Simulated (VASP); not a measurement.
A run of VASP 6.6.1 is set up as follows.

The input INCAR:

```
PREC = Accurate ; ENCUT = 500
EDIFF = 1E-6 ; ISMEAR = 0
SIGMA = 0.01 ; LREAL = False
LASPH = True ; NELM = 120
ALGO = Normal ; ISIF = 2
LWAVE = False ; LCHARG = False
NBANDS = 17 ; GGA_COMPAT = False
```

The input KPOINTS:

```
regular mesh
0
Gamma
  2 2 2
```

File POSCAR:

```
TePb
1.0
    0.0000000000      3.2678555508      3.2678555508
    3.2678555508      0.0000000000      3.2678555508
    3.2678555508      3.2678555508      0.0000000000
Te Pb
1 1
Direct
    0.5000000000      0.5000000000      0.5000000000
    0.0000000000      0.0000000000      0.0000000000
```

Potentials or basis: VASP PAW LDA potentials, release 64 (Te, Pb_d).

Run with:

```bash
$ cat potpaw_LDA.64/Te/POTCAR potpaw_LDA.64/Pb_d/POTCAR > POTCAR
$ mpirun -np 1 vasp_std > vasp.out
```

Question: Predict the pressure.

Answer: 3.7 GPa.

Question: Predict the band gap on the k mesh.

Answer: 0.50 eV.

Caveat: the k points lie up to 0.83 Å⁻¹ apart; spin-orbit coupling is left out, which moves the levels of the heavy elements. A k mesh can miss the band edges.

The LDA single point behind this (2 atoms in its input) took 4.5 s of wall time on one MPI rank of AMD EPYC 7R13 (Zen 3). The host was shared with other jobs.
